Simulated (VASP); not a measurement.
# As (C2/m) in VASP: single point with LDA

Aim: the single point of As with LDA.

All numbers are computed with VASP 6.6.1; they aren't measurements. Logs are shortened: lines on timing, memory, paths and dates and some standing lists are left out, and cuts for length are marked.

### Step 1. The cell of the first run

Symmetry: C2/m, No. 12, monoclinic system. Conventional cell: a = 5.202 Å, b = 3.003 Å, c = 4.865 Å, α = 90.00°, β = 90.00°, γ = 90.00°. As (site symmetry m) has 1 As at 1.91 Å within 2.5 Å.

### Step 2. Single point, LDA

INCAR reads:

```
SYSTEM = As
ALGO = Normal
EDIFF = 1E-6
ENCUT = 500
GGA_COMPAT = .FALSE.
ISIF = 2
ISMEAR = -4
LASPH = .TRUE.
LCHARG = .FALSE.
LREAL = .FALSE.
LWAVE = .FALSE.
NBANDS = 12
NELM = 120
PREC = Accurate
SIGMA = 0.1
```

KPOINTS reads:

```
k-points
0
G
  11 11 6
  0 0 0
```

POSCAR reads:

```
As
1.0
    3.0031658500      0.0000000000      0.0000000000
   -1.5015829250      2.6008179178      0.0000000000
    0.0000000000      0.0000000000      4.8651286769
As
2
Direct
    0.2133333333      0.6066666667      0.1600000000
    0.7866666667      0.3933333333      0.8400000000
```

Potentials or basis: VASP PAW LDA potentials, release 64 (As).

On the command line:

```console
$ cat potpaw_LDA.64/As/POTCAR > POTCAR
$ mpirun -np 1 vasp_std > vasp.out
```

OUTCAR:

```text
SYSTEM = As
   EDIFF = 1E-6
   ENCUT = 500
   ISIF = 2
   ISMEAR = -4
   LASPH = .TRUE.
   LREAL = .FALSE.
   NELM = 120
   PREC = Accurate

 ion  position               nearest neighbor table
   1  0.213  0.607  0.160-   2 1.91   2 2.63   2 2.63
   2  0.787  0.393  0.840-   1 1.91   1 2.63   1 2.63

  LATTYP: Found a hexagonal cell.
 ALAT       =     3.0031658500
 C/A-ratio  =     1.6200000000

  Lattice vectors:

 A1 = (   3.0031658500,   0.0000000000,   0.0000000000)
 A2 = (  -1.5015829250,   2.6008179178,   0.0000000000)
 A3 = (   0.0000000000,   0.0000000000,   4.8651286769)

Analysis of symmetry for initial positions (statically):
=====================================================================
 Subroutine PRICEL returns:
 Original cell was already a primitive cell.

 Routine SETGRP: Setting up the symmetry group for a
 hexagonal supercell.

 Subroutine GETGRP returns: Found  4 space group operations
 (whereof  4 operations were pure point group operations)
 out of a pool of 24 trial point group operations.

The static configuration has the point symmetry C_2h.

Analysis of symmetry for dynamics (positions and initial velocities):
=====================================================================
 Subroutine PRICEL returns:
 Original cell was already a primitive cell.

 Routine SETGRP: Setting up the symmetry group for a
 hexagonal supercell.

 Subroutine GETGRP returns: Found  4 space group operations
 (whereof  4 operations were pure point group operations)
 out of a pool of 24 trial point group operations.

The dynamic configuration has the point symmetry C_2h.

 Subroutine INISYM returns: Found  4 space group operations
 (whereof  4 operations are pure point group operations),
 and found     1 'primitive' translations

----------------------------------------------------------------------------------------

                                     Primitive cell

  volume of cell :      38.0000

  direct lattice vectors                    reciprocal lattice vectors
     3.003165850  0.000000000  0.000000000     0.332981943  0.192247214  0.000000000
    -1.501582925  2.600817918  0.000000000     0.000000000  0.384494429  0.000000000
     0.000000000  0.000000000  4.865128677     0.000000000  0.000000000  0.205544409

  length of vectors
     3.003165850  3.003165850  4.865128677     0.384494429  0.384494429  0.205544409

  position of ions in fractional coordinates (direct lattice)
     0.213333333  0.606666667  0.160000000
     0.786666667  0.393333333  0.840000000

  ion indices of the primitive-cell ions
   primitive index   ion index
                 1           1
                 2           2

[... 90 lines left out ...]
   IALGO  =     38    algorithm
   IMIX   =      4    mixing-type and parameters
     AMIX     =   0.40;   BMIX     =  1.00
     AMIX_MAG =   1.60;   BMIX_MAG =  1.00
  volume/ion in A,a.u.               =      19.00       128.22
  Fermi-wavevector in a.u.,A,eV,Ry     =   1.049092  1.982497 14.974495  1.100594
  Thomas-Fermi vector in A             =   2.184041
   LORBIT       =      0    0 simple, 1 ext, 2 COOP (PROOUT), +10 PAW based schemes
   GGA     = CA    functional components
   LHFCALC =     F    Hartree Fock is set to
   AEXX    =    0.0000 exact exchange contribution
   IVDW    =     0    specifies the selected vdW correction
   LEPSILON=     F    determine dielectric tensor
   LRPA    =     F    only Hartree local field effects (RPA)
 non-spin polarized calculation
 Fermi weights with tetrahedron method witout Bloechl corrections
  energy-cutoff  :      500.00
  volume of cell :       38.00
 maximum number of plane-waves:       990
 NGX is ok and might be reduce to    24

 number of electron      10.0000000 magnetization

 number of electron       9.9999999 magnetization

 Free energy of the ion-electron system (eV)
  ---------------------------------------------------
  ext. energy  EPLUGINS =         0.00000000
  ---------------------------------------------------
  free energy    TOTEN  =        -7.22706646 eV

  energy without entropy =       -7.22706646  energy(sigma->0) =       -7.22706646

 E-fermi :   6.4719     XC(G=0): -10.5159

 val. band max:        6.8979454306   @ k =   0.0000   0.2727   0.3333
 cond. band min:       6.3425138938   @ k =   0.2727   0.2727   0.5000
 fundamental gap:     -0.5554315368
 Fermi energy:         6.4719126069

 k-point     1 :       0.0000    0.0000    0.0000
  band No.  band energies     occupation
      1     -11.3040      2.00000
      2      -3.0855      2.00000
      3       0.9899      2.00000
      4       7.7217      0.09260
      5       9.0610      0.00000
      6      10.0373      0.00000
      7      10.7614      0.00000
      8      15.8542      0.00000
      9      16.3506      0.00000
     10      17.0560      0.00000
     11      18.0018      0.00000
     12      18.7967      0.00000
[... 331 lines left out ...]
 k-point    24 :      -0.0909   -0.4545    0.0000
  band No.  band energies     occupation
      1      -7.8284      2.00000
      2      -2.9806      2.00000
      3       0.8534      2.00000
      4       3.2664      2.00000
      5       3.9932      2.00000
      6       5.6525      1.99997
      7       8.2970      0.00000
      8       9.9805      0.00000
      9      13.4953      0.00000
     10      16.0100      0.00000
     11      18.0304      0.00000
     12      20.8233      0.00000

 [... further k-points ...]

------------------------ aborting loop because EDIFF is reached ----------------------------------------

  FORCE on cell =-STRESS in cart. coord.  units (eV):
  Direction    XX          YY          ZZ          XY          YZ          ZX
  --------------------------------------------------------------------------------------
  -------------------------------------------------------------------------------------
  Total       10.0939006      5.9913569     16.2005871      3.5529070      5.6895624      9.8546111
  in kB      425.5847021    252.6109529    683.0582485    149.7996610    239.8865228    415.4956462
  external PRESSURE =     453.7513012 kB  Pullay stress =       0.0000000 kB

 VOLUME and BASIS-vectors are now :
 -----------------------------------------------------------------------------
  energy-cutoff  :      500.00
  volume of cell :       38.00
      direct lattice vectors                 reciprocal lattice vectors
     3.003165850  0.000000000  0.000000000     0.332981943  0.192247214  0.000000000
    -1.501582925  2.600817918  0.000000000     0.000000000  0.384494429  0.000000000
     0.000000000  0.000000000  4.865128677     0.000000000  0.000000000  0.205544409

 POSITION                                       TOTAL-FORCE (eV/Angst)
 -----------------------------------------------------------------------------------
     -0.27028      1.57783      0.77842         6.416280      3.704441     10.643715
      1.77187      1.02299      4.08671        -6.416280     -3.704441    -10.643715
 -----------------------------------------------------------------------------------
    total drift:                                0.000000      0.000000     -0.000000

  FREE ENERGIE OF THE ION-ELECTRON SYSTEM (eV)
  ---------------------------------------------------
  free  energy   TOTEN  =        -7.2270664563 eV

  energy  without entropy=       -7.2270664563  energy(sigma->0) =       -7.22706646
```

OSZICAR:

```text
N       E                     dE             d eps       ncg     rms          rms(c)
DAV:   1     0.320861032043E+02    0.32086E+02   -0.41677E+03  4896   0.682E+02
DAV:   2    -0.580540688606E+01   -0.37892E+02   -0.36467E+02  6508   0.116E+02
DAV:   3    -0.744781407688E+01   -0.16424E+01   -0.16356E+01  6304   0.245E+01
DAV:   4    -0.745613320751E+01   -0.83191E-02   -0.83180E-02  5572   0.201E+00
DAV:   5    -0.745616217434E+01   -0.28967E-04   -0.28966E-04  6156   0.122E-01    0.620E+00
DAV:   6    -0.728081433959E+01    0.17535E+00   -0.13511E-01  5420   0.203E+00    0.347E+00
DAV:   7    -0.722861010005E+01    0.52204E-01   -0.11473E-01  5784   0.189E+00    0.554E-01
DAV:   8    -0.722714782083E+01    0.14623E-02   -0.95252E-03  5292   0.625E-01    0.887E-02
DAV:   9    -0.722707740907E+01    0.70412E-04   -0.55709E-04  6024   0.140E-01    0.481E-02
DAV:  10    -0.722706651680E+01    0.10892E-04   -0.41353E-05  5648   0.367E-02    0.116E-02
DAV:  11    -0.722706645626E+01    0.60542E-07   -0.19264E-06  5348   0.839E-03
   1 F= -.72270665E+01 E0= -.72270665E+01  d E =0.000000E+00
```

Run time: 55 s. Hardware: 1 thread of Intel Xeon 8481C, shared host; peak memory 0.2 GiB.

Results:

```
Free energy            : -7.2271 eV
Pressure               : 45.4 GPa
Largest force          : 12.968 eV/Å
Band gap on the k mesh : zero (bands 5 and 6 overlap by 3.80 eV)
```

Forces on the atoms (eV/Å):
```
As    6.416   3.704  10.644
As   -6.416  -3.704 -10.644
```

Caveat: the stress differs along the axes, from 25 to 68 GPa; forces of over 1 eV/Å act on the atoms, so gaps and moduli don't describe the material at rest; tetrahedron occupations give inexact forces and stress in metals.
